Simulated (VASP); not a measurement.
# MgS in VASP: settings compared, part 2 of 2

VASP 6.6.1.

**3. Single point, PBE (epitaxial 111 strain +2.5%)**

Contents of INCAR:

```
SYSTEM = MgS
  PREC = Accurate
  ENCUT = 520
  EDIFF = 1E-7
  ISMEAR = -1
  SIGMA = 0.02
  LREAL = .FALSE.
  LASPH = .TRUE.
  NELM = 80
  ALGO = Normal
  ISIF = 2
  LWAVE = .FALSE.
  LCHARG = .FALSE.
  GGA = PE
  NBANDS = 11
```

Contents of KPOINTS:

```
Automatic mesh
0
G
  8 8 8
  0 0 0
```

Contents of POSCAR:

```
MgS
1.0
   -0.0832354596      2.8195456510      2.8195456510
    2.8195456510     -0.0832354596      2.8195456510
    2.8195456510      2.8195456510     -0.0832354596
Mg S
1 1
Direct
   -0.0026926460     -0.0026926460     -0.0026926460
    0.2526926460      0.2526926460      0.2526926460
```

Potentials or basis: VASP PAW PBE potentials, release 64 (Mg, S).

Launch:

```bash
> cat potpaw_PBE.64/Mg/POTCAR potpaw_PBE.64/S/POTCAR > POTCAR
> mpirun -np 1 vasp_std > vasp.out
```

Run time: 53 s. Hardware: 1 thread of Intel Xeon 8259CL, shared host; peak memory 0.19 GiB.

The run converged. Its results:

```
Free energy            : -8.4603 eV
Pressure               : -0.9 GPa
Largest force          : 0.008 eV/Å
Band gap on the k mesh : 3.12 eV
```

Forces on the atoms (eV/Å):
```
Mg  -0.004 -0.004 -0.004
S    0.004  0.004  0.004
```

Stress tensor (GPa, compression positive):
```
-0.87  0.85  0.85
 0.85 -0.87  0.85
 0.85  0.85 -0.87
```

Levels at points of the mesh, in eV from the valence-band top:
```csv
k point,band 2,band 3,band 4,band 5,band 6,band 7
"(0.00, 0.00, 0.00)",-0.22,-0.22,0.00,3.12,7.53,7.53
"(0.50, 0.00, 0.00)",-3.20,-0.48,-0.36,4.90,7.37,7.66
"(0.50, 0.50, 0.00)",-2.88,-1.26,-1.02,3.73,5.47,10.63
"(0.50, 0.50, 0.50)",-3.10,-0.60,-0.60,4.67,7.20,7.20
```

Caveat: the cell differs from its parent crystal (epitaxial 111 strain +2.5%); the structure was generated, so it needn't be the stable form of MgS.

**4. Single point, r2SCAN (uniaxial x strain -1.3%)**

Contents of POSCAR:

```
MgS
1.0
    0.0000000000      2.8308768389      2.8308768389
    2.7932261770      0.0000000000      2.8308768389
    2.7932261770      2.8308768389      0.0000000000
Mg S
1 1
Direct
    0.0000000000      0.0000000000      0.0000000000
    0.2500000000      0.2500000000      0.2500000000
```

Contents of INCAR.step1:

```
  ALGO = Normal
  EDIFF = 1E-4
  ENCUT = 520
  GGA = PE
  ISMEAR = 0
  LASPH = T
  LCHARG = F
  LREAL = F
  LWAVE = T
  NBANDS = 11
  NELM = 100
  PREC = Accurate
  SIGMA = 0.01
```

Contents of INCAR.step2:

```
  ALGO = Normal
  EDIFF = 1E-6
  ENCUT = 520
  ISIF = 2
  ISMEAR = 0
  ISTART = 1
  LASPH = T
  LCHARG = T
  LELF = T
  LMIXTAU = T
  LREAL = F
  LVHAR = T
  LWAVE = F
  METAGGA = R2SCAN
  NBANDS = 11
  NELM = 100
  PREC = Accurate
  SIGMA = 0.01
```

Contents of KPOINTS:

```
k-points
0
Gamma
  8 8 8
```

Potentials or basis: VASP PAW PBE potentials, release 64 (Mg, S).

Launch:

```bash
> cat potpaw_PBE.64/Mg/POTCAR potpaw_PBE.64/S/POTCAR > POTCAR
> cp INCAR.step1 INCAR
> mpirun -np 1 vasp_std > vasp.out
> cp INCAR.step2 INCAR
> mpirun -np 1 vasp_std > vasp.out
```

OUTCAR:

```text
EDIFF = 1E-6
   ENCUT = 520
   ISIF = 2
   ISMEAR = 0
   ISTART = 1
   LASPH = T
   LREAL = F
   METAGGA = R2SCAN
   NELM = 100
   PREC = Accurate

 ion  position               nearest neighbor table
   1  0.000  0.000  0.000-   2 2.44   2 2.44   2 2.44   2 2.44
   2  0.250  0.250  0.250-   1 2.44   1 2.44   1 2.44   1 2.44

  LATTYP: Found a body centered tetragonal cell.
 ALAT       =     4.0034644190
 C/A-ratio  =     1.3954045220

  Lattice vectors:

[... 521 lines left out ...]

 [... further k-points ...]

------------------------ aborting loop because EDIFF is reached ----------------------------------------

  FORCE on cell =-STRESS in cart. coord.  units (eV):
  Direction    XX          YY          ZZ          XY          YZ          ZX
  --------------------------------------------------------------------------------------
  -------------------------------------------------------------------------------------
  Total        0.2052316      0.1243176      0.1243176      0.0000000      0.0000000     -0.0000000
  in kB        7.3447470      4.4490284      4.4490284      0.0000000      0.0000000     -0.0000000
  external PRESSURE =       5.4142679 kB  Pullay stress =       0.0000000 kB

 VOLUME and BASIS-vectors are now :
 -----------------------------------------------------------------------------
  energy-cutoff  :      520.00
  volume of cell :       44.77
      direct lattice vectors                 reciprocal lattice vectors
     0.000000000  2.830876839  2.830876839    -0.179004480  0.176623721  0.176623721
     2.793226177  0.000000000  2.830876839     0.179004480 -0.176623721  0.176623721
     2.793226177  2.830876839  0.000000000     0.179004480  0.176623721 -0.176623721

 POSITION                                       TOTAL-FORCE (eV/Angst)
 -----------------------------------------------------------------------------------
      0.00000      0.00000      0.00000        -0.000000     -0.000000     -0.000000
      1.39661      1.41544      1.41544         0.000000      0.000000      0.000000
 -----------------------------------------------------------------------------------
    total drift:                               -0.000002     -0.000003     -0.000003

  FREE ENERGIE OF THE ION-ELECTRON SYSTEM (eV)
  ---------------------------------------------------
  free  energy   TOTEN  =       -15.4497095883 eV

  energy  without entropy=      -15.4497095883  energy(sigma->0) =      -15.44970959
```

Run time: 3.2 min. Hardware: 1 thread of Intel Xeon 8259CL, shared host; peak memory 0.19 GiB.

What came out:

* Free energy: -15.4497 eV
* Pressure: 0.5 GPa
* Band gap on the k mesh: 4.18 eV

Caveat: the cell differs from its parent crystal (uniaxial x strain -1.3%); the structure was generated, so it needn't be the stable form of MgS; the PAW data sets were made with another functional, which shifts forces and pressure a little.

**5. Single point, r2SCAN (epitaxial 111 strain +2.5%)**

Contents of POSCAR:

```
MgS
1.0
   -0.0832354596      2.8195456510      2.8195456510
    2.8195456510     -0.0832354596      2.8195456510
    2.8195456510      2.8195456510     -0.0832354596
Mg S
1 1
Direct
   -0.0026926460     -0.0026926460     -0.0026926460
    0.2526926460      0.2526926460      0.2526926460
```

Contents of INCAR.step1:

```
SYSTEM = MgS
PREC = Accurate
ENCUT = 520
ISMEAR = 0
SIGMA = 0.01
LREAL = .False.
LASPH = .True.
NELM = 60
NBANDS = 11
GGA = PE
ALGO = Normal
EDIFF = 1E-4
LWAVE = .True.
LCHARG = .False.
```

Contents of INCAR.step2:

```
SYSTEM = MgS
PREC = Accurate
ENCUT = 520
EDIFF = 1E-7
ISMEAR = 0
SIGMA = 0.01
LREAL = .False.
LASPH = .True.
NELM = 60
ALGO = Normal
ISIF = 2
LWAVE = .False.
LCHARG = .False.
METAGGA = R2SCAN
LMIXTAU = .True.
NBANDS = 11
ISTART = 1
```

Contents of KPOINTS:

```
Automatic mesh
0
Gamma
  8 8 8
  0 0 0
```

Launch:

```bash
> cat potpaw_PBE.64/Mg/POTCAR potpaw_PBE.64/S/POTCAR > POTCAR
> cp INCAR.step1 INCAR
> mpirun -np 1 vasp_std > vasp.out
> cp INCAR.step2 INCAR
> mpirun -np 1 vasp_std > vasp.out
```

It took 4.3 min on 1 thread of Intel Xeon 8259CL, shared host; peak memory 0.19 GiB.

It converged, with:

```yaml
Free_energy: -15.4283 eV
Pressure: -2.1 GPa
Largest_force: 0.003 eV/Å
Band_gap_on_the_k_mesh: 3.78 eV
```

Forces in eV/Å, atoms in the order of the input:
```
Mg   0.002  0.002  0.002
S   -0.002 -0.002 -0.002
```

Stress tensor (GPa, compression positive):
```
-2.08  0.91  0.91
 0.91 -2.08  0.91
 0.91  0.91 -2.08
```

Levels at points of the mesh, in eV from the valence-band top:
| k point | band 1 | band 2 | band 3 | band 4 | band 5 | band 6 | band 7 | band 8 | band 9 |
| --- | --- | --- | --- | --- | --- | --- | --- | --- | --- |
| (0.00, 0.00, 0.00) | -11.80 | -0.23 | -0.23 | 0.00 | 3.78 | 8.16 | 8.16 | 8.77 | 11.24 |
| (0.50, 0.00, 0.00) | -11.16 | -3.23 | -0.49 | -0.36 | 5.57 | 7.93 | 8.24 | 8.92 | 13.22 |
| (0.50, 0.50, 0.00) | -10.93 | -2.89 | -1.29 | -1.04 | 4.16 | 6.07 | 11.57 | 12.75 | 12.98 |
| (0.50, 0.50, 0.50) | -11.08 | -3.13 | -0.61 | -0.61 | 5.32 | 7.76 | 7.76 | 8.95 | 13.44 |

Caveat: the cell differs from its parent crystal (epitaxial 111 strain +2.5%); the structure was generated, so it needn't be the stable form of MgS; the PAW data sets were made with another functional, which shifts forces and pressure a little. A k mesh can miss the band edges.

**6. The runs side by side**

| level | cell | smearing | gap on the mesh (eV) | pressure (GPa) |
| --- | --- | --- | --- | --- |
| PBE | a = 4.003, b = 3.977, c = 3.977 Å, angles 60.4, 59.8, 59.8°, 2 atoms, uniaxial x strain -1.3% | fermi-dirac 0.02 eV | 3.50 | 1.7 |
| PBE | a = 3.988 Å, angles 61.9°, 2 atoms, epitaxial 111 strain +2.5% | fermi-dirac 0.02 eV | 3.12 | -0.9 |
| r2SCAN | a = 4.003, b = 3.977, c = 3.977 Å, angles 60.4, 59.8, 59.8°, 2 atoms, uniaxial x strain -1.3% | gaussian 0.01 eV | 4.18 | 0.5 |
| r2SCAN | a = 3.988 Å, angles 61.9°, 2 atoms, epitaxial 111 strain +2.5% | gaussian 0.01 eV | 3.78 | -2.1 |

Alike in all rows: task single point; potentials or basis VASP PAW PBE potentials, release 64 (Mg, S); no spin polarisation; k mesh 8 × 8 × 8; cutoff (eV) 520.

Caveats: the structure was generated, so it needn't be the stable form of MgS; the PAW data sets were made with another functional, which shifts forces and pressure a little (at least some runs).

Total energies depend on the potentials used, so only differences within one code and one set of settings carry meaning.
